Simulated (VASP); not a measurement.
# Co (P6_3/mmc) in VASP: single point with PBE

Aim: the single point of Co with PBE.

Program: VASP 6.6.1. These are calculated values, not measurements. Logs are shortened: lines on timing, memory, paths and dates and some standing lists are left out, and cuts for length are marked.

**1. The cell of the first run**

The structure is hexagonal, space group P6_3/mmc (No. 194). Conventional cell: a = 2.502 Å, b = 2.502 Å, c = 4.061 Å, α = 90.00°, β = 90.00°, γ = 120.00°. Co (site symmetry -6m2) has 12 Co at 2.49 to 2.50 Å within 3.3 Å.

**2. Single point, PBE, non-collinear spin, typed start**

INCAR reads:

```
ALGO = Normal
EDIFF = 1E-6
ENCUT = 600
GGA = PE
GGA_COMPAT = F
ISIF = 2
ISMEAR = 0
LASPH = T
LCHARG = F
LMAXMIX = 4
LNONCOLLINEAR = T
LORBIT = 11
LREAL = F
LWAVE = F
MAGMOM = 1.777 0 0.285 -1.777 0 0.285
NBANDS = 30
NELM = 200
PREC = Accurate
SIGMA = 0.1
```

KPOINTS reads:

```
k-points
0
Gamma
  4 4 2
```

POSCAR reads:

```
Co
1.0
    2.5020920016      0.0000000000      0.0000000000
   -1.2510460008      2.1668752357      0.0000000000
    0.0000000000      0.0000000000      4.0610340465
Co
2
Direct
    0.3333333330      0.6666666670      0.2500000000
    0.6666666670      0.3333333330      0.7500000000
```

Potentials or basis: VASP PAW PBE potentials, release 64 (Co).

Run with:

```
> cat potpaw_PBE.64/Co/POTCAR > POTCAR
> mpirun -np 1 vasp_ncl > vasp.out
```

OUTCAR:

```text
EDIFF = 1E-6
   ENCUT = 600
   GGA = PE
   ISIF = 2
   ISMEAR = 0
   LASPH = T
   LNONCOLLINEAR = T
   LORBIT = 11
   LREAL = F
   NELM = 200
   PREC = Accurate

 ion  position               nearest neighbor table
   1  0.333  0.667  0.250-   2 2.49   2 2.49   2 2.49   2 2.49   2 2.49   2 2.49
   2  0.667  0.333  0.750-   1 2.49   1 2.49   1 2.49   1 2.49   1 2.49   1 2.49

  LATTYP: Found a hexagonal cell.
 ALAT       =     2.5020920016
 C/A-ratio  =     1.6230554448

  Lattice vectors:

 A1 = (   2.5020920016,   0.0000000000,   0.0000000000)
 A2 = (  -1.2510460008,   2.1668752357,   0.0000000000)
 A3 = (   0.0000000000,   0.0000000000,   4.0610340465)

Analysis of symmetry for initial positions (statically):
=====================================================================
 Subroutine PRICEL returns:
 Original cell was already a primitive cell.

 Routine SETGRP: Setting up the symmetry group for a
 hexagonal supercell.

 Subroutine GETGRP returns: Found 24 space group operations
 (whereof 12 operations were pure point group operations)
 out of a pool of 24 trial point group operations.

The static configuration has the point symmetry D_3d.
 The point group associated with its full space group is D_6h.

Analysis of symmetry for dynamics (positions and initial velocities):
=====================================================================
 Subroutine PRICEL returns:
 Original cell was already a primitive cell.

 Routine SETGRP: Setting up the symmetry group for a
 hexagonal supercell.

 Subroutine GETGRP returns: Found 24 space group operations
 (whereof 12 operations were pure point group operations)
 out of a pool of 24 trial point group operations.

The dynamic configuration has the point symmetry D_3d.
 The point group associated with its full space group is D_6h.

Analysis of structural, dynamic, and magnetic symmetry:
=====================================================================
 Subroutine PRICEL returns:
 Original cell was already a primitive cell.

 Routine SETGRP: Setting up the symmetry group for a
 hexagonal supercell.

 Subroutine GETGRP returns: Found  2 space group operations
 (whereof  1 operations were pure point group operations)
 out of a pool of 24 trial point group operations.

The overall configuration has the point symmetry C_1 .
 The point group associated with its full space group is C_2 .

 Subroutine INISYM returns: Found  2 space group operations
 (whereof  1 operations are pure point group operations),
 and found     1 'primitive' translations

----------------------------------------------------------------------------------------

                                     Primitive cell

  volume of cell :      22.0178

  direct lattice vectors                    reciprocal lattice vectors
     2.502092002  0.000000000  0.000000000     0.399665560  0.230747018  0.000000000
    -1.251046001  2.166875236  0.000000000     0.000000000  0.461494037  0.000000000
     0.000000000  0.000000000  4.061034046     0.000000000  0.000000000  0.246242703

  length of vectors
     2.502092002  2.502092001  4.061034046     0.461494037  0.461494037  0.246242703

  position of ions in fractional coordinates (direct lattice)
     0.333333333  0.666666667  0.250000000
     0.666666667  0.333333333  0.750000000

  ion indices of the primitive-cell ions
   primitive index   ion index
                 1           1
                 2           2

----------------------------------------------------------------------------------------

 KPOINTS: k-points

Automatic generation of k-mesh.
 Grid dimensions read from file:
 generate k-points for:    4    4    2

 Generating k-lattice:

  Cartesian coordinates                     Fractional coordinates (reciprocal lattice)
     0.099916390  0.057686755  0.000000000     0.250000000  0.000000000  0.000000000
     0.000000000  0.115373509  0.000000000     0.000000000  0.250000000  0.000000000
     0.000000000  0.000000000  0.123121351     0.000000000  0.000000000  0.500000000

  Length of vectors
     0.115373509  0.115373509  0.123121351

  Shift w.r.t. Gamma in fractional coordinates (k-lattice)
     0.000000000  0.000000000  0.000000000

 Subroutine IBZKPT returns following result:
 ===========================================

 Found     20 irreducible k-points:

 Following reciprocal coordinates:
            Coordinates               Weight
  0.000000  0.000000  0.000000      1.000000
  0.250000  0.000000  0.000000      2.000000
  0.000000  0.250000  0.000000      2.000000
 -0.250000  0.250000  0.000000      2.000000
  0.500000  0.000000  0.000000      1.000000
  0.000000  0.500000  0.000000      1.000000
[... 12 lines left out ...]
 -0.250000  0.500000  0.500000      2.000000
  0.500000  0.250000  0.500000      2.000000
   k-points           NKPTS =     20   k-points in BZ     NKDIM =     20   number of bands    NBANDS=     30
   number of dos      NEDOS =    301   number of ions     NIONS =      2
   total plane-waves  NPLWV =  12800
   dimension x,y,z NGX =    20 NGY =   20 NGZ =   32
   dimension x,y,z NGXF=    40 NGYF=   40 NGZF=   64
   ions per type =               2
   NGX,Y,Z   is equivalent  to a cutoff of  13.29, 13.29, 13.10 a.u.
   NGXF,Y,Z  is equivalent  to a cutoff of  26.58, 26.58, 26.20 a.u.
 SYSTEM =  unknown system
   PREC   = accura    normal or accurate (medium, high low for compatibility)
   ISTART =      0    job   : 0-new  1-cont  2-samecut
   ICHARG =      2    charge: 1-file 2-atom 10-const
   ISPIN  =      1    spin polarized calculation?
   LNONCOLLINEAR =      T non collinear calculations
   LSORBIT =      F    spin-orbit coupling
   LASPH  =      T    aspherical Exc in radial PAW
   ENCUT  =  600.0 eV  44.10 Ry    6.64 a.u.   5.00  5.00  8.11*2*pi/ulx,y,z
   NELM   =    200;   NELMIN=  2; NELMDL= -5     # of ELM steps
   EDIFF  = 0.1E-05   stopping-criterion for ELM
   LREAL  =      F    real-space projection
   EDIFFG = 0.1E-04   stopping-criterion for IOM
   NSW    =      0    number of steps for IOM
   IBRION =     -1    ionic relax: 0-MD 1-quasi-New 2-CG
   NFREE  =      0    steps in history (QN), initial steepest desc. (CG)
   ISIF   =      2    stress and relaxation
   ISYM   =      2    0-nonsym 1-usesym 2-fastsym
   POTIM  = 0.5000    time-step for ionic-motion
   TEBEG  =    0.0;   TEEND  =   0.0 temperature during run
   PSTRESS=    0.0 pullay stress
   NELECT =      18.0000    total number of electrons
   NUPDOWN=      -1.0000    fix difference up-down
   EMIN   =  10.00;   EMAX   =-10.00  energy-range for DOS
   EFERMI =   0.00;   METHOD = LEGACY
   ISMEAR =     0;   SIGMA  =   0.10  broadening in eV -4-tet -1-fermi 0-gaus
   EFERMI_NEDOS =   21; number of points for ismear=-14 and -15
   IALGO  =     38    algorithm
   IMIX   =      4    mixing-type and parameters
     AMIX     =   0.40;   BMIX     =  1.00
     AMIX_MAG =   1.60;   BMIX_MAG =  1.00
  volume/ion in A,a.u.               =      11.01        74.29
  Fermi-wavevector in a.u.,A,eV,Ry     =   1.530762  2.892721 31.881619  2.343233
  Thomas-Fermi vector in A             =   2.638200
   LORBIT       =     11    0 simple, 1 ext, 2 COOP (PROOUT), +10 PAW based schemes
   GGA     = PE    functional components
   LHFCALC =     F    Hartree Fock is set to
   AEXX    =    0.0000 exact exchange contribution
   IVDW    =     0    specifies the selected vdW correction
   LEPSILON=     F    determine dielectric tensor
   LRPA    =     F    only Hartree local field effects (RPA)
 Gauss-broadening in eV      SIGMA  =   0.10
  energy-cutoff  :      600.00
  volume of cell :       22.02
 maximum number of plane-waves:      1484
   NGX =  9   NGY =  9   NGZ = 17

 number of electron      17.9999996 magnetization       0.0000000      0.0000000      0.0026725

 number of electron      17.9999996 magnetization      -0.0000000     -0.0000000     -0.0088804

 number of electron      17.9999996 magnetization       0.0000000      0.0000000     -0.0023013

 number of electron      17.9999996 magnetization       0.0000000     -0.0000000     -0.0023013

 Free energy of the ion-electron system (eV)
  ---------------------------------------------------
  ext. energy  EPLUGINS =         0.00000000
  ---------------------------------------------------
  free energy    TOTEN  =       -13.72376388 eV

  energy without entropy =      -13.69985058  energy(sigma->0) =      -13.71180723

 E-fermi :  10.0796     XC(G=0): -13.3324

 val. band max:       10.0397077706   @ k =   0.0000   0.0000   0.0000
 cond. band min:      10.0945700016   @ k =  -0.2500   0.5000   0.0000
 fundamental gap:      0.0548622310
 Fermi energy:        10.0795681564

 k-point     1 :       0.0000    0.0000    0.0000
  band No.  band energies     occupation
      1       1.2143      1.00000
      2       1.2143      1.00000
      3       5.4234      1.00000
      4       5.4244      1.00000
      5       8.1681      1.00000
      6       8.1699      1.00000
[... 22 lines left out ...]
     29      34.5460      0.00000
     30      34.5462      0.00000

 k-point     2 :       0.2500    0.0000    0.0000
  band No.  band energies     occupation
      1       3.2326      1.00000
      2       3.2326      1.00000
      3       6.3075      1.00000
      4       6.3087      1.00000
      5       7.1116      1.00000
      6       7.1129      1.00000
[... 22 lines left out ...]
     29      27.9809      0.00000
     30      27.9811      0.00000

 k-point     3 :       0.0000    0.2500    0.0000
  band No.  band energies     occupation
      1       3.2326      1.00000
      2       3.2326      1.00000
      3       6.3075      1.00000
      4       6.3087      1.00000
      5       7.1116      1.00000
      6       7.1129      1.00000
[... 22 lines left out ...]
     29      27.9809      0.00000
     30      27.9811      0.00000

 k-point     4 :      -0.2500    0.2500    0.0000
  band No.  band energies     occupation
      1       3.2326      1.00000
      2       3.2326      1.00000
      3       6.3075      1.00000
      4       6.3087      1.00000
      5       7.1116      1.00000
      6       7.1129      1.00000
[... 22 lines left out ...]
     29      27.9809      0.00000
     30      27.9811      0.00000

 k-point     5 :       0.5000    0.0000    0.0000
  band No.  band energies     occupation
      1       5.7998      1.00000
      2       5.8007      1.00000
      3       5.9343      1.00000
      4       5.9356      1.00000
      5       6.2151      1.00000
      6       6.2165      1.00000
[... 22 lines left out ...]
     29      22.8314      0.00000
     30      22.8320      0.00000
[... 394 lines left out ...]
     29      28.3471      0.00000
     30      28.3472      0.00000

 k-point    18 :       0.2500    0.2500    0.5000
  band No.  band energies     occupation
      1       6.2115      1.00000
      2       6.2115      1.00000
      3       6.2128      1.00000
      4       6.2128      1.00000
      5       7.3488      1.00000
      6       7.3488      1.00000
[... 22 lines left out ...]
     29      21.6403      0.00000
     30      21.6403      0.00000

 k-point    19 :      -0.2500    0.5000    0.5000
  band No.  band energies     occupation
      1       6.2115      1.00000
      2       6.2115      1.00000
      3       6.2128      1.00000
      4       6.2128      1.00000
      5       7.3488      1.00000
      6       7.3488      1.00000
[... 22 lines left out ...]
     29      21.6403      0.00000
     30      21.6403      0.00000

 k-point    20 :       0.5000    0.2500    0.5000
  band No.  band energies     occupation
      1       6.2115      1.00000
      2       6.2115      1.00000
      3       6.2128      1.00000
      4       6.2128      1.00000
      5       7.3488      1.00000
      6       7.3488      1.00000
[... 22 lines left out ...]
     29      21.6403      0.00000
     30      21.6403      0.00000

------------------------ aborting loop because EDIFF is reached ----------------------------------------

  FORCE on cell =-STRESS in cart. coord.  units (eV):
  Direction    XX          YY          ZZ          XY          YZ          ZX
  --------------------------------------------------------------------------------------
  -------------------------------------------------------------------------------------
  Total       -2.6035635     -2.6035773     -1.4832459     -0.0000111      0.0000000      0.0000000
  in kB     -189.4545066   -189.4555159   -107.9319235     -0.0008085      0.0000000      0.0000000
  external PRESSURE =    -162.2806487 kB  Pullay stress =       0.0000000 kB

 VOLUME and BASIS-vectors are now :
 -----------------------------------------------------------------------------
  energy-cutoff  :      600.00
  volume of cell :       22.02
      direct lattice vectors                 reciprocal lattice vectors
     2.502092002  0.000000000  0.000000000     0.399665560  0.230747018  0.000000000
    -1.251046001  2.166875236  0.000000000     0.000000000  0.461494037  0.000000000
     0.000000000  0.000000000  4.061034046     0.000000000  0.000000000  0.246242703

 POSITION                                       TOTAL-FORCE (eV/Angst)
 -----------------------------------------------------------------------------------
     -0.00000      1.44458      1.01526        -0.000000      0.000000      0.000000
      1.25105      0.72229      3.04578         0.000000     -0.000000      0.000000
 -----------------------------------------------------------------------------------
    total drift:                               -0.000000      0.000000      0.000000

  FREE ENERGIE OF THE ION-ELECTRON SYSTEM (eV)
  ---------------------------------------------------
  free  energy   TOTEN  =       -13.7237638831 eV

  energy  without entropy=      -13.6998505844  energy(sigma->0) =      -13.71180723

 total charge

# of ion       s       p       d       tot
------------------------------------------
    1        0.472   0.495   7.278   8.245
    2        0.472   0.495   7.278   8.245
--------------------------------------------------
tot          0.944   0.990  14.556  16.490

 magnetization (x)

# of ion       s       p       d       tot
------------------------------------------
    1       -0.000  -0.000  -0.001  -0.001
    2        0.000   0.000   0.001   0.001
--------------------------------------------------
tot          0.000   0.000   0.000   0.000

 magnetization (y)

# of ion       s       p       d       tot
------------------------------------------
    1        0.000   0.000   0.000   0.000
    2       -0.000  -0.000  -0.000  -0.000
--------------------------------------------------
tot          0.000   0.000   0.000   0.000

 magnetization (z)

# of ion       s       p       d       tot
------------------------------------------
    1        0.000   0.000  -0.003  -0.002
    2        0.000   0.000  -0.003  -0.002
--------------------------------------------------
tot          0.000   0.000  -0.005  -0.005
```

Run time: 3.3 min. Hardware: 1 thread of Intel Xeon (Emerald Rapids), shared host; peak memory 0.21 GiB.

Results:

```yaml
Free_energy: -13.7238 eV
Pressure: -16.2 GPa
Band_gap_on_the_k_mesh: zero (bands 18 and 19 overlap by 0.92 eV)
Net_moment: 0.00 μB per cell
Valence_electrons_inside_the_program's_atomic_spheres: Co 8.24
```

Stress tensor (GPa, compression positive):
```
-18.95   0.00   0.00
  0.00 -18.95   0.00
  0.00   0.00 -10.79
```

Moments on the atoms (μB; x, y, z):
```
Co  0.00 0.00 0.00
Co  0.00 0.00 0.00
```

Caveat: the k points lie up to 0.77 Å⁻¹ apart, too coarse for converged energies and pressures of a metal.

The gap in the log of VASP goes by the Fermi energy; the results here count the filled bands.